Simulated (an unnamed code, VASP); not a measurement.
# As: VASP beside the unnamed code

The input INCAR:

```
SYSTEM = As
PREC = Accurate
ENCUT = 400
EDIFF = 1E-8
ISMEAR = -1
SIGMA = 0.05
LREAL = .False.
LASPH = .True.
NELM = 120
ALGO = Normal
ISIF = 2
LWAVE = .False.
LCHARG = .False.
GGA = PE
LEFG = .True.
NBANDS = 22
GGA_COMPAT = .False.
```

File KPOINTS:

```
Automatic mesh
0
Gamma
  13 13 13
  0 0 0
```

File POSCAR:

```
As
1.0
    1.8921984922      1.0924613088      3.5088552423
   -1.8921984922      1.0924613088      3.5088552423
    0.0000000000     -2.1849226177      3.5088552423
As
2
Direct
    0.2275400000      0.2275400000      0.2275400000
    0.7724600000      0.7724600000      0.7724600000
```

Input for the unnamed code:

```yaml
crystal:
  lattice:
    - [1.8921984922, 1.0924613088, 3.5088552423]
    - [-1.8921984922, 1.0924613088, 3.5088552423]
    - [0.0, -2.1849226177, 3.5088552423]
  atoms:
    - { symbol: As, position: [0.22754, 0.22754, 0.22754] }
    - { symbol: As, position: [0.77246, 0.77246, 0.77246] }
kpoints:
  mp_grid: { grid: [13, 13, 13] }
scf:
  occupations: { method: fermi_dirac, width: 0.05 }
hamiltonian:
  xc: pbe
  pseudopotentials: { kind: paw }
output:
  forces: true
  stress: true
  eigenvalues: true
  efg: { contact_densities: true }
```

Change from the starting cell: volume scaled by 1.02, PAW files.

Alike in both runs: task electric field gradients; functional PBE; k mesh 13 × 13 × 13; occupations fermi-dirac, width 0.05 eV; no spin polarisation.

|  | VASP | unnamed code |
| --- | --- | --- |
| version | VASP 6.6.1 | unnamed code |
| potentials or method | VASP PAW PBE potentials, release 64 (As_d) | PAW with the unnamed code's default frozen-core files, scalar-relativistic |
| plane-wave cutoff (eV) | 400 | 420 |
| valence electrons in the cell | 30 | 30 |

The unnamed code gave:

```
rms of the force components (eV/Å)                   : 0.056
size of Vzz on the site where it differs most (V/Å²) : 51.4
```

Problem. Estimate VASP's values.

Solution. rms of the force components (eV/Å): 0.063; size of Vzz on the site where it differs most (V/Å²): 49.1.

Atom by atom the forces differ by 0.008 eV/Å (rms over components).

Cost of the runs:

|  | VASP | unnamed code |
| --- | --- | --- |
| wall time | not given | 7.7 s |
| run on | 1 core | 1 thread |
| processor | AMD EPYC 9R45 (Zen 5) | not recorded |
| launch command | `mpirun -np 1 vasp_std > vasp.out` | `dft run input.yaml --threads 1 --pin off --max-ram 2048MiB --backend cpu --events-out ev --progress --plain --runs-dir out` |

Each time is that of a single run on a host shared with other jobs, which can slow it. A time includes anything else that the run computed. The unnamed code was a development build. These times show the scale of the cost.
